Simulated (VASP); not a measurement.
# As in VASP: single point with LDA

Aim: the single point of As with LDA.

Program: VASP 6.6.1. These are calculated values, not measurements. Logs are shortened: lines on timing, memory, paths and dates and some standing lists are left out, and cuts for length are marked.

## Step 1: The cell of the first run

The cell holds a sheet with vacuum, 2 atoms: a = 3.513 Å, b = 3.513 Å, c = 26.600 Å, α = 90.00°, β = 90.00°, γ = 120.00°.

## Step 2: Single point, LDA

INCAR reads:

```
SYSTEM = As
ALGO = Normal ; DIPOL = 0.5 0.5 0.289
EDIFF = 1E-6 ; ENCUT = 400
GGA_COMPAT = .FALSE. ; IDIPOL = 3
ISIF = 2 ; ISMEAR = 0
LASPH = .TRUE. ; LCHARG = .FALSE.
LDIPOL = .TRUE. ; LREAL = .FALSE.
LWAVE = .FALSE. ; NBANDS = 12
NELM = 120 ; NELMDL = -8
PREC = Accurate ; SIGMA = 0.03
```

KPOINTS reads:

```
k-points
0
G
  12 12 1
  0 0 0
```

POSCAR reads:

```
As
1.0
    3.5128968220      0.0000000000      0.0000000000
   -1.7564484110      3.0422578887      0.0000000000
    0.0000000000      0.0000000000     26.6000000028
As
2
Direct
    0.3333333333      0.6666666667      0.2634995695
    0.6666666667      0.3333333333      0.3154477989
```

Potentials or basis: VASP PAW LDA potentials, release 64 (As).

Started as:

```console
cat potpaw_LDA.64/As/POTCAR > POTCAR
mpirun -np 1 vasp_std > vasp.out
```

OUTCAR:

```text
SYSTEM = As
   EDIFF = 1E-6
   ENCUT = 400
   ISIF = 2
   ISMEAR = 0
   LASPH = .TRUE.
   LREAL = .FALSE.
   NELM = 120
   NELMDL = -8
   PREC = Accurate

 ion  position               nearest neighbor table
   1  0.333  0.667  0.263-   2 2.45   2 2.45   2 2.45
   2  0.667  0.333  0.315-   1 2.45   1 2.45   1 2.45

  LATTYP: Found a hexagonal cell.
 ALAT       =     3.5128968220
 C/A-ratio  =     7.5720982854

  Lattice vectors:

 A1 = (   3.5128968220,   0.0000000000,   0.0000000000)
 A2 = (  -1.7564484110,   3.0422578887,   0.0000000000)
 A3 = (   0.0000000000,   0.0000000000,  26.6000000028)

Analysis of symmetry for initial positions (statically):
=====================================================================
 Subroutine PRICEL returns:
 Original cell was already a primitive cell.

 Routine SETGRP: Setting up the symmetry group for a
 hexagonal supercell.

 Subroutine GETGRP returns: Found 12 space group operations
 (whereof  6 operations were pure point group operations)
 out of a pool of 24 trial point group operations.

The static configuration has the point symmetry C_3v.
 The point group associated with its full space group is D_3d.

Analysis of symmetry for dynamics (positions and initial velocities):
=====================================================================
 Subroutine PRICEL returns:
 Original cell was already a primitive cell.

 Routine SETGRP: Setting up the symmetry group for a
 hexagonal supercell.

 Subroutine GETGRP returns: Found 12 space group operations
 (whereof  6 operations were pure point group operations)
 out of a pool of 24 trial point group operations.

The dynamic configuration has the point symmetry C_3v.
 The point group associated with its full space group is D_3d.

 Subroutine INISYM returns: Found 12 space group operations
 (whereof  6 operations are pure point group operations),
 and found     1 'primitive' translations

----------------------------------------------------------------------------------------

                                     Primitive cell

  volume of cell :     284.2779

  direct lattice vectors                    reciprocal lattice vectors
     3.512896822  0.000000000  0.000000000     0.284665349  0.164351616  0.000000000
    -1.756448411  3.042257889  0.000000000     0.000000000  0.328703232  0.000000000
     0.000000000  0.000000000 26.600000003     0.000000000  0.000000000  0.037593985

  length of vectors
     3.512896822  3.512896822 26.600000003     0.328703232  0.328703232  0.037593985

  position of ions in fractional coordinates (direct lattice)
     0.333333333  0.666666667  0.263499569
     0.666666667  0.333333333  0.315447799

  ion indices of the primitive-cell ions
   primitive index   ion index
                 1           1
                 2           2

----------------------------------------------------------------------------------------

 KPOINTS: k-points

Automatic generation of k-mesh.
 Grid dimensions read from file:
 generate k-points for:   12   12    1

 Generating k-lattice:

  Cartesian coordinates                     Fractional coordinates (reciprocal lattice)
     0.023722112  0.013695968  0.000000000     0.083333333  0.000000000  0.000000000
     0.000000000  0.027391936  0.000000000     0.000000000  0.083333333  0.000000000
     0.000000000  0.000000000  0.037593985     0.000000000  0.000000000  1.000000000

  Length of vectors
     0.027391936  0.027391936  0.037593985

  Shift w.r.t. Gamma in fractional coordinates (k-lattice)
     0.000000000  0.000000000  0.000000000

 Subroutine IBZKPT returns following result:
 ===========================================

 Found     19 irreducible k-points:

 Following reciprocal coordinates:
            Coordinates               Weight
  0.000000  0.000000  0.000000      1.000000
  0.083333  0.000000  0.000000      6.000000
  0.166667 -0.000000  0.000000      6.000000
  0.250000  0.000000  0.000000      6.000000
  0.333333 -0.000000  0.000000      6.000000
  0.416667 -0.000000  0.000000      6.000000
[... 11 lines left out ...]
  0.333333  0.250000  0.000000     12.000000
  0.333333  0.333333  0.000000      2.000000
   k-points           NKPTS =     19   k-points in BZ     NKDIM =     19   number of bands    NBANDS=     12
   number of dos      NEDOS =    301   number of ions     NIONS =      2
   total plane-waves  NPLWV = 103680
   dimension x,y,z NGX =    24 NGY =   24 NGZ =  180
   dimension x,y,z NGXF=    48 NGYF=   48 NGZF=  360
   ions per type =               2
   NGX,Y,Z   is equivalent  to a cutoff of  11.36, 11.36, 11.25 a.u.
   NGXF,Y,Z  is equivalent  to a cutoff of  22.72, 22.72, 22.50 a.u.
 SYSTEM =  As
   PREC   = accura    normal or accurate (medium, high low for compatibility)
   ISTART =      0    job   : 0-new  1-cont  2-samecut
   ICHARG =      2    charge: 1-file 2-atom 10-const
   ISPIN  =      1    spin polarized calculation?
   LNONCOLLINEAR =      F non collinear calculations
   LSORBIT =      F    spin-orbit coupling
   LASPH  =      T    aspherical Exc in radial PAW
   ENCUT  =  400.0 eV  29.40 Ry    5.42 a.u.   5.73  5.73 43.38*2*pi/ulx,y,z
   NELM   =    120;   NELMIN=  2; NELMDL= -8     # of ELM steps
   EDIFF  = 0.1E-05   stopping-criterion for ELM
   LREAL  =      F    real-space projection
   EDIFFG = 0.1E-04   stopping-criterion for IOM
   NSW    =      0    number of steps for IOM
   IBRION =     -1    ionic relax: 0-MD 1-quasi-New 2-CG
   NFREE  =      0    steps in history (QN), initial steepest desc. (CG)
   ISIF   =      2    stress and relaxation
   ISYM   =      2    0-nonsym 1-usesym 2-fastsym
   POTIM  = 0.5000    time-step for ionic-motion
   TEBEG  =    0.0;   TEEND  =   0.0 temperature during run
   PSTRESS=    0.0 pullay stress
   NELECT =      10.0000    total number of electrons
   NUPDOWN=      -1.0000    fix difference up-down
   EMIN   =  10.00;   EMAX   =-10.00  energy-range for DOS
   EFERMI =   0.00;   METHOD = LEGACY
   ISMEAR =     0;   SIGMA  =   0.03  broadening in eV -4-tet -1-fermi 0-gaus
   EFERMI_NEDOS =   21; number of points for ismear=-14 and -15
   IALGO  =     38    algorithm
   IMIX   =      4    mixing-type and parameters
     AMIX     =   0.40;   BMIX     =  1.00
     AMIX_MAG =   1.60;   BMIX_MAG =  1.00
  volume/ion in A,a.u.               =     142.14       959.20
  Fermi-wavevector in a.u.,A,eV,Ry     =   0.536406  1.013661  3.914827  0.287732
  Thomas-Fermi vector in A             =   1.561711
   LORBIT       =      0    0 simple, 1 ext, 2 COOP (PROOUT), +10 PAW based schemes
   GGA     = CA    functional components
   LHFCALC =     F    Hartree Fock is set to
   AEXX    =    0.0000 exact exchange contribution
   IVDW    =     0    specifies the selected vdW correction
   LEPSILON=     F    determine dielectric tensor
   LRPA    =     F    only Hartree local field effects (RPA)
 non-spin polarized calculation
 Gauss-broadening in eV      SIGMA  =   0.03
  energy-cutoff  :      400.00
  volume of cell :      284.28
 maximum number of plane-waves:      5188
 NGX is ok and might be reduce to    24

 dipolmoment           0.000000      0.000000     -0.000005 electrons x Angstroem

 number of electron      10.0000003 magnetization

 dipolmoment           0.000000      0.000000      0.000001 electrons x Angstroem

 Free energy of the ion-electron system (eV)
  ---------------------------------------------------
  ext. energy  EPLUGINS =         0.00000000
  ---------------------------------------------------
  free energy    TOTEN  =       -10.46054639 eV

  energy without entropy =      -10.46054639  energy(sigma->0) =      -10.46054639

 E-fermi :  -3.7949     XC(G=0):  -2.0591

 val. band max:       -3.9720676547   @ k =   0.0000   0.0000   0.0000
 cond. band min:      -2.5406796399   @ k =   0.3333  -0.0000   0.0000
 fundamental gap:      1.4313880148
 Fermi energy:        -3.7948954835

 k-point     1 :       0.0000    0.0000    0.0000
  band No.  band energies     occupation
      1     -18.0607      2.00000
      2     -11.3747      2.00000
      3      -4.8030      2.00000
      4      -3.9721      2.00000
      5      -3.9721      2.00000
      6      -1.8575      0.00000
      7      -0.3822      0.00000
      8      -0.3822      0.00000
      9       0.9058      0.00000
     10       1.2583      0.00000
     11       1.6751      0.00000
     12       1.9472      0.00000

 k-point     2 :       0.0833    0.0000    0.0000
  band No.  band energies     occupation
      1     -17.9614      2.00000
      2     -11.3454      2.00000
      3      -4.9475      2.00000
      4      -4.7450      2.00000
      5      -4.2029      2.00000
      6      -1.2534      0.00000
      7      -0.4723      0.00000
      8      -0.1474      0.00000
      9       1.0577      0.00000
     10       1.3710      0.00000
     11       1.7865      0.00000
     12       2.0632      0.00000

 k-point     3 :       0.1667   -0.0000    0.0000
  band No.  band energies     occupation
      1     -17.6661      2.00000
      2     -11.3070      2.00000
      3      -6.4117      2.00000
      4      -4.7080      2.00000
      5      -4.6056      2.00000
      6      -1.7289      0.00000
      7       0.2787      0.00000
      8       0.3018      0.00000
      9       1.4128      0.00000
     10       1.7296      0.00000
     11       2.1188      0.00000
     12       2.3996      0.00000
[... 211 lines left out ...]
 k-point    18 :       0.3333    0.2500    0.0000
  band No.  band energies     occupation
      1     -14.8856      2.00000
      2     -13.5639      2.00000
      3      -8.5345      2.00000
      4      -6.6803      2.00000
      5      -5.6863      2.00000
      6      -1.9647      0.00000
      7       0.0573      0.00000
      8       0.7745      0.00000
      9       3.7737      0.00000
     10       4.3431      0.00000
     11       4.7596      0.00000
     12       5.3240      0.00000

 k-point    19 :       0.3333    0.3333    0.0000
  band No.  band energies     occupation
      1     -14.2036      2.00000
      2     -14.2036      2.00000
      3      -8.7978      2.00000
      4      -6.1533      2.00000
      5      -6.1533      2.00000
      6      -2.2458      0.00000
      7       0.5995      0.00000
      8       0.5995      0.00000
      9       4.0022      0.00000
     10       5.1117      0.00000
     11       5.1117      0.00000
     12       5.8836      0.00000

------------------------ aborting loop because EDIFF is reached ----------------------------------------

 vacuum level on the upper side and lower side of the slab       (xc-potential included)        -0.007        -0.007

  FORCE on cell =-STRESS in cart. coord.  units (eV):
  Direction    XX          YY          ZZ          XY          YZ          ZX
  --------------------------------------------------------------------------------------
  -------------------------------------------------------------------------------------
  Total        0.1231584      0.1231584      0.1736837      0.0000000      0.0000000      0.0000000
  in kB        0.6941152      0.6941152      0.9788736      0.0000000      0.0000000      0.0000000
  external PRESSURE =       0.7890346 kB  Pullay stress =       0.0000000 kB

 VOLUME and BASIS-vectors are now :
 -----------------------------------------------------------------------------
  energy-cutoff  :      400.00
  volume of cell :      284.28
      direct lattice vectors                 reciprocal lattice vectors
     3.512896822  0.000000000  0.000000000     0.284665349  0.164351616  0.000000000
    -1.756448411  3.042257889  0.000000000     0.000000000  0.328703232  0.000000000
     0.000000000  0.000000000 26.600000003     0.000000000  0.000000000  0.037593985

 POSITION                                       TOTAL-FORCE (eV/Angst)
 -----------------------------------------------------------------------------------
     -0.00000      2.02817      7.00909        -0.000000      0.000000     -0.130993
      1.75645      1.01409      8.39091         0.000000     -0.000000      0.130993
 -----------------------------------------------------------------------------------
    total drift:                               -0.000000     -0.000000      0.000015

  FREE ENERGIE OF THE ION-ELECTRON SYSTEM (eV)
  ---------------------------------------------------
  free  energy   TOTEN  =       -10.4605463935 eV

  energy  without entropy=      -10.4605463935  energy(sigma->0) =      -10.46054639

 vacuum level on the upper side and lower side of the slab         1.517         1.517
```

Wall time 63 s (1 thread of Intel Xeon 8481C, shared host); peak memory 0.24 GiB.

Results:

```yaml
Free_energy: -10.4605 eV
Largest_force: 0.131 eV/Å
Band_gap_on_the_k_mesh: 1.43 eV (least direct gap 2.11 eV)
```

Forces on the atoms (eV/Å):
```
As   0.000  0.000 -0.131
As   0.000  0.000  0.131
```
